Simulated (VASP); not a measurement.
# GaN (F-43m) in VASP: single point with r2SCAN

Aim: the single point of GaN with r2SCAN.

Everything below comes from runs of VASP 6.6.1. Logs are shortened: lines on timing, memory, paths and dates and some standing lists are left out, and cuts for length are marked.

## Step 1: The cell of the first run

Symmetry: F-43m, No. 216, cubic system. The conventional cell has a = 4.498 Å, b = 4.498 Å, c = 4.498 Å, α = 90.00°, β = 90.00°, γ = 90.00°. Within 2.6 Å of Ga (site symmetry -43m) lie 4 N at 1.95 Å. Within 2.6 Å of N (site symmetry -43m) lie 4 Ga at 1.95 Å.

## Step 2: Single point, r2SCAN, non-collinear spin, zero start, spin-orbit coupling

Contents of POSCAR:

```
GaN
1.0
    0.0000000000      2.2489525411      2.2489525411
    2.2489525411      0.0000000000      2.2489525411
    2.2489525411      2.2489525411      0.0000000000
Ga N
1 1
Direct
    0.0000000000      0.0000000000      0.0000000000
    0.2500000000      0.2500000000      0.2500000000
```

Contents of INCAR.step1:

```
SYSTEM = GaN
ALGO = Normal ; EDIFF = 1E-4
ENCUT = 520 ; GGA = PE
GGA_COMPAT = .False. ; ISMEAR = 0
LASPH = .True. ; LCHARG = .False.
LREAL = .False. ; LSORBIT = .True.
LWAVE = .True. ; MAGMOM = 0 0 0 0 0 0
NBANDS = 30 ; NELM = 150
PREC = Accurate ; SIGMA = 0.01
```

Contents of INCAR.step2:

```
SYSTEM = GaN
ALGO = Normal ; EDIFF = 1E-6
ENCUT = 520 ; GGA_COMPAT = .False.
ISIF = 2 ; ISMEAR = 0
ISTART = 1 ; LASPH = .True.
LCHARG = .False. ; LMIXTAU = .True.
LORBIT = 11 ; LORBMOM = .True.
LREAL = .False. ; LSORBIT = .True.
LWAVE = .False. ; MAGMOM = 0 0 0 0 0 0
METAGGA = R2SCAN ; NBANDS = 30
NELM = 150 ; PREC = Accurate
SIGMA = 0.01
```

Contents of KPOINTS:

```
k-points
0
Gamma
  10 10 10
  0 0 0
```

Potentials or basis: VASP PAW PBE potentials, release 64 (Ga_d, N).

Started as:

```
cat potpaw_PBE.64/Ga_d/POTCAR potpaw_PBE.64/N/POTCAR > POTCAR
cp INCAR.step1 INCAR
mpirun -np 1 vasp_ncl > vasp.out
cp INCAR.step2 INCAR
mpirun -np 1 vasp_ncl > vasp.out
```

OUTCAR:

```text
SYSTEM = GaN
   EDIFF = 1E-6
   ENCUT = 520
   ISIF = 2
   ISMEAR = 0
   ISTART = 1
   LASPH = .True.
   LORBIT = 11
   LREAL = .False.
   LSORBIT = .True.
   METAGGA = R2SCAN
   NELM = 150
   PREC = Accurate

 ion  position               nearest neighbor table
   1  0.000  0.000  0.000-   2 1.95   2 1.95   2 1.95   2 1.95
   2  0.250  0.250  0.250-   1 1.95   1 1.95   1 1.95   1 1.95

  LATTYP: Found a face centered cubic cell.
 ALAT       =     4.4979050822

  Lattice vectors:

 A1 = (   0.0000000000,   2.2489525411,   2.2489525411)
 A2 = (   2.2489525411,   0.0000000000,   2.2489525411)
 A3 = (   2.2489525411,   2.2489525411,   0.0000000000)

Analysis of symmetry for initial positions (statically):
=====================================================================
 Subroutine PRICEL returns:
 Original cell was already a primitive cell.

 Routine SETGRP: Setting up the symmetry group for a
 face centered cubic supercell.

 Subroutine GETGRP returns: Found 24 space group operations
 (whereof 24 operations were pure point group operations)
 out of a pool of 48 trial point group operations.

The static configuration has the point symmetry T_d .

Analysis of symmetry for dynamics (positions and initial velocities):
=====================================================================
 Subroutine PRICEL returns:
 Original cell was already a primitive cell.

 Routine SETGRP: Setting up the symmetry group for a
 face centered cubic supercell.

 Subroutine GETGRP returns: Found 24 space group operations
 (whereof 24 operations were pure point group operations)
 out of a pool of 48 trial point group operations.

The dynamic configuration has the point symmetry T_d .

Analysis of structural, dynamic, and magnetic symmetry:
=====================================================================
 Subroutine PRICEL returns:
 Original cell was already a primitive cell.

 Routine SETGRP: Setting up the symmetry group for a
 face centered cubic supercell.

 Subroutine GETGRP returns: Found 24 space group operations
 (whereof 24 operations were pure point group operations)
 out of a pool of 48 trial point group operations.

The overall configuration has the point symmetry T_d .

 Subroutine INISYM returns: Found 24 space group operations
 (whereof 24 operations are pure point group operations),
 and found     1 'primitive' translations

----------------------------------------------------------------------------------------

                                     Primitive cell

  volume of cell :      22.7494

  direct lattice vectors                    reciprocal lattice vectors
     0.000000000  2.248952541  2.248952541    -0.222325723  0.222325723  0.222325723
     2.248952541  0.000000000  2.248952541     0.222325723 -0.222325723  0.222325723
     2.248952541  2.248952541  0.000000000     0.222325723  0.222325723 -0.222325723

  length of vectors
     3.180499185  3.180499185  3.180499185     0.385079448  0.385079448  0.385079448

  position of ions in fractional coordinates (direct lattice)
     0.000000000  0.000000000  0.000000000
     0.250000000  0.250000000  0.250000000

  ion indices of the primitive-cell ions
   primitive index   ion index
                 1           1
                 2           2

----------------------------------------------------------------------------------------

 KPOINTS: k-points

Automatic generation of k-mesh.
 Grid dimensions read from file:
 generate k-points for:   10   10   10

 Generating k-lattice:

  Cartesian coordinates                     Fractional coordinates (reciprocal lattice)
    -0.022232572  0.022232572  0.022232572     0.100000000  0.000000000  0.000000000
     0.022232572 -0.022232572  0.022232572     0.000000000  0.100000000  0.000000000
     0.022232572  0.022232572 -0.022232572     0.000000000  0.000000000  0.100000000

  Length of vectors
     0.038507945  0.038507945  0.038507945

  Shift w.r.t. Gamma in fractional coordinates (k-lattice)
     0.000000000  0.000000000  0.000000000

 Subroutine IBZKPT returns following result:
 ===========================================

 Found     73 irreducible k-points:

 Following reciprocal coordinates:
            Coordinates               Weight
  0.000000  0.000000  0.000000      1.000000
  0.100000  0.000000  0.000000      4.000000
 -0.100000  0.000000  0.000000      4.000000
  0.200000  0.000000  0.000000      4.000000
 -0.200000  0.000000  0.000000      4.000000
  0.300000  0.000000  0.000000      4.000000
[... 16 lines left out ...]
  0.300000 -0.100000  0.000000     12.000000
 -0.200000  0.100000  0.000000     12.000000
 [... further k-points ...]
[... 29 lines left out ...]
   NELECT =      18.0000    total number of electrons
   NUPDOWN=      -1.0000    fix difference up-down
   EMIN   =  10.00;   EMAX   =-10.00  energy-range for DOS
   EFERMI =   0.00;   METHOD = LEGACY
   ISMEAR =     0;   SIGMA  =   0.01  broadening in eV -4-tet -1-fermi 0-gaus
   EFERMI_NEDOS =   21; number of points for ismear=-14 and -15
   IALGO  =     38    algorithm
   IMIX   =      4    mixing-type and parameters
     AMIX     =   0.40;   BMIX     =  1.00
     AMIX_MAG =   1.60;   BMIX_MAG =  1.00
  volume/ion in A,a.u.               =      11.37        76.76
  Fermi-wavevector in a.u.,A,eV,Ry     =   1.514173  2.861371 31.194330  2.292719
  Thomas-Fermi vector in A             =   2.623866
   LORBIT       =     11    0 simple, 1 ext, 2 COOP (PROOUT), +10 PAW based schemes
   METAGGA = R2SCAN    functional components
   LHFCALC =     F    Hartree Fock is set to
   AEXX    =    0.0000 exact exchange contribution
   IVDW    =     0    specifies the selected vdW correction
   LEPSILON=     F    determine dielectric tensor
   LRPA    =     F    only Hartree local field effects (RPA)
 Gauss-broadening in eV      SIGMA  =   0.01
  energy-cutoff  :      520.00
  volume of cell :       22.75
 maximum number of plane-waves:      1244
   NGX = 11   NGY = 11   NGZ = 11

 number of electron      18.0000009 magnetization       0.0000000     -0.0000000      0.0000000

 number of electron      18.0000009 magnetization      -0.0000000      0.0000000     -0.0000000

 Free energy of the ion-electron system (eV)
  ---------------------------------------------------
  ext. energy  EPLUGINS =         0.00000000
  ---------------------------------------------------
  free energy    TOTEN  =       -21.90130603 eV

  energy without entropy =      -21.90130603  energy(sigma->0) =      -21.90130603

 E-fermi :   5.2319     XC(G=0): -12.6704

 val. band max:        5.0850737720   @ k =   0.0000   0.0000   0.0000
 cond. band min:       7.2420956381   @ k =   0.0000   0.0000   0.0000
 fundamental gap:      2.1570218661
 Fermi energy:         5.2319121319

 k-point     1 :       0.0000    0.0000    0.0000
  band No.  band energies     occupation
      1     -11.7009      1.00000
      2     -11.7009      1.00000
      3      -8.9316      1.00000
      4      -8.9316      1.00000
      5      -8.9316      1.00000
      6      -8.9316      1.00000
[... 781 lines left out ...]
     29      22.4228      0.00000
     30      22.4613      0.00000

 [... further k-points ...]

------------------------ aborting loop because EDIFF is reached ----------------------------------------

  FORCE on cell =-STRESS in cart. coord.  units (eV):
  Direction    XX          YY          ZZ          XY          YZ          ZX
  --------------------------------------------------------------------------------------
  -------------------------------------------------------------------------------------
  Total        0.1587167      0.1587167      0.1587167     -0.0000000      0.0000000     -0.0000000
  in kB       11.1779526     11.1779526     11.1779526     -0.0000000      0.0000000     -0.0000000
  external PRESSURE =      11.1779526 kB  Pullay stress =       0.0000000 kB

 VOLUME and BASIS-vectors are now :
 -----------------------------------------------------------------------------
  energy-cutoff  :      520.00
  volume of cell :       22.75
      direct lattice vectors                 reciprocal lattice vectors
     0.000000000  2.248952541  2.248952541    -0.222325723  0.222325723  0.222325723
     2.248952541  0.000000000  2.248952541     0.222325723 -0.222325723  0.222325723
     2.248952541  2.248952541  0.000000000     0.222325723  0.222325723 -0.222325723

 POSITION                                       TOTAL-FORCE (eV/Angst)
 -----------------------------------------------------------------------------------
      0.00000      0.00000      0.00000         0.000000      0.000000      0.000000
      1.12448      1.12448      1.12448        -0.000000     -0.000000     -0.000000
 -----------------------------------------------------------------------------------
    total drift:                               -0.000003     -0.000003     -0.000003

  FREE ENERGIE OF THE ION-ELECTRON SYSTEM (eV)
  ---------------------------------------------------
  free  energy   TOTEN  =       -21.9013060257 eV

  energy  without entropy=      -21.9013060257  energy(sigma->0) =      -21.90130603

 orbital moment (x)

 # of ion     p       d       tot
 ----------------------------------------
  1        -0.000  -0.000  -0.000
  2        -0.000   0.000  -0.000
 ----------------------------------------
           -0.000  -0.000  -0.000

 orbital moment (y)

 # of ion     p       d       tot
 ----------------------------------------
  1         0.000   0.000   0.000
  2        -0.000   0.000  -0.000
 ----------------------------------------
            0.000   0.000   0.000

 orbital moment (z)

 # of ion     p       d       tot
 ----------------------------------------
  1         0.000  -0.000  -0.000
  2        -0.000   0.000  -0.000
 ----------------------------------------
           -0.000  -0.000  -0.000

 Spin-Orbit-Coupling matrix elements

 Ion:    1  E_soc:     -0.0102628
 l=   1
     0.0000000    -0.0009197    -0.0009197
    -0.0009197     0.0000000    -0.0009197
    -0.0009197    -0.0009197     0.0000000
 l=   2
     0.0000000    -0.0001650     0.0000000    -0.0001650    -0.0006259
    -0.0001650     0.0000000    -0.0004694    -0.0001650    -0.0001565
     0.0000000    -0.0004694     0.0000000    -0.0004694     0.0000000
    -0.0001650    -0.0001650    -0.0004694     0.0000000    -0.0001565
    -0.0006259    -0.0001565     0.0000000    -0.0001565     0.0000000
 l=   3
     0.0000000     0.0000000     0.0000000     0.0000000     0.0000000     0.0000000     0.0000000
     0.0000000     0.0000000     0.0000000     0.0000000     0.0000000     0.0000000     0.0000000
     0.0000000     0.0000000     0.0000000     0.0000000     0.0000000     0.0000000     0.0000000
     0.0000000     0.0000000     0.0000000     0.0000000     0.0000000     0.0000000     0.0000000
     0.0000000     0.0000000     0.0000000     0.0000000     0.0000000     0.0000000     0.0000000
     0.0000000     0.0000000     0.0000000     0.0000000     0.0000000     0.0000000     0.0000000
     0.0000000     0.0000000     0.0000000     0.0000000     0.0000000     0.0000000     0.0000000

 Ion:    2  E_soc:     -0.0000893
 l=   1
     0.0000000    -0.0000149    -0.0000149
    -0.0000149     0.0000000    -0.0000149
    -0.0000149    -0.0000149     0.0000000
 l=   2
     0.0000000     0.0000000     0.0000000     0.0000000     0.0000000
     0.0000000     0.0000000     0.0000000     0.0000000     0.0000000
     0.0000000     0.0000000     0.0000000     0.0000000     0.0000000
     0.0000000     0.0000000     0.0000000     0.0000000     0.0000000
     0.0000000     0.0000000     0.0000000     0.0000000     0.0000000
 l=   3
     0.0000000     0.0000000     0.0000000     0.0000000     0.0000000     0.0000000     0.0000000
     0.0000000     0.0000000     0.0000000     0.0000000     0.0000000     0.0000000     0.0000000
     0.0000000     0.0000000     0.0000000     0.0000000     0.0000000     0.0000000     0.0000000
     0.0000000     0.0000000     0.0000000     0.0000000     0.0000000     0.0000000     0.0000000
     0.0000000     0.0000000     0.0000000     0.0000000     0.0000000     0.0000000     0.0000000
     0.0000000     0.0000000     0.0000000     0.0000000     0.0000000     0.0000000     0.0000000
     0.0000000     0.0000000     0.0000000     0.0000000     0.0000000     0.0000000     0.0000000

 total charge

# of ion       s       p       d       tot
------------------------------------------
    1        0.758   0.886  10.193  11.836
    2        1.232   2.545   0.000   3.777
--------------------------------------------------
tot          1.990   3.431  10.193  15.613

 magnetization (x)

# of ion       s       p       d       tot
------------------------------------------
    1       -0.000   0.000  -0.000   0.000
    2       -0.000  -0.000   0.000  -0.000
--------------------------------------------------
tot         -0.000   0.000  -0.000  -0.000

 magnetization (y)

# of ion       s       p       d       tot
------------------------------------------
    1       -0.000  -0.000   0.000  -0.000
    2       -0.000   0.000   0.000  -0.000
--------------------------------------------------
tot         -0.000  -0.000   0.000  -0.000

 magnetization (z)

# of ion       s       p       d       tot
------------------------------------------
    1       -0.000   0.000  -0.000   0.000
    2        0.000   0.000   0.000   0.000
--------------------------------------------------
tot         -0.000   0.000  -0.000   0.000
```

It took 11 min on 1 thread of Intel Xeon 8259CL, shared host; peak memory 0.26 GiB.

Results:

```yaml
Free_energy: -21.9013 eV
Pressure: 1.1 GPa
Net_moment: 0.00 μB per cell
Valence_electrons_inside_the_program's_atomic_spheres: Ga 11.84; N 3.78
```

Moments on the atoms (μB; x, y, z):
```
Ga  0.00 0.00 0.00
N   0.00 0.00 0.00
```

Caveat: the structure was generated, so it needn't be the stable form of GaN; the PAW data sets were made with another functional, which shifts forces and pressure a little.
